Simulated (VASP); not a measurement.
Runs of VASP 6.6.1 on ZrNbSe3. The structure is that of space group Pm-3m (No. 221), or close to it. The cells are those of the table. The cell was generated, and may not be a known phase.

```tsv
task	cell	k mesh	cutoff (eV)	gap on the mesh (eV)	pressure (GPa)	moment (μB)
single point	a = 4.684 Å, 5 atoms	4 × 4 × 4	520	none	21.9	1.01
single point	a = 5.001 Å, 5 atoms	4 × 4 × 4	520	none	-0.1	2.62
relaxation of cell and atoms	relaxed from a = 4.684 Å, 5 atoms	4 × 4 × 4	600	-	-0.2	2.62
single point	a = 4.989 Å, 5 atoms	8 × 8 × 8	520	none	(a)	(b)
```

Alike in all rows: level PBE; potentials or basis VASP PAW PBE potentials, release 64 (Zr_sv, Nb_sv, Se); spin collinear; smearing gaussian 0.1 eV.

Task: Estimate the missing entries.

Result: (a) 0.0; (b) 2.07.

Caveats: the cell stands under pressure (at least some runs); the highest band is partly filled, so the run has too few bands (at least some runs).

A k mesh can miss the band edges, and the runs leave out spin-orbit coupling on Nb, Se, Zr.

A gap of «none» marks levels without a gap at the run's occupations.

Wall-clock times with 5 atoms in the input: PBE single point (3 runs), 58 s to 2.8 min each; PBE cell relaxation, 3.6 min. They ran on one MPI rank of Intel Xeon 6975P-C (Granite Rapids). Launch command: `mpirun -np 1 vasp_std > vasp.out`. Each time covers all that its run computed. The hosts were shared, so the times are rough.
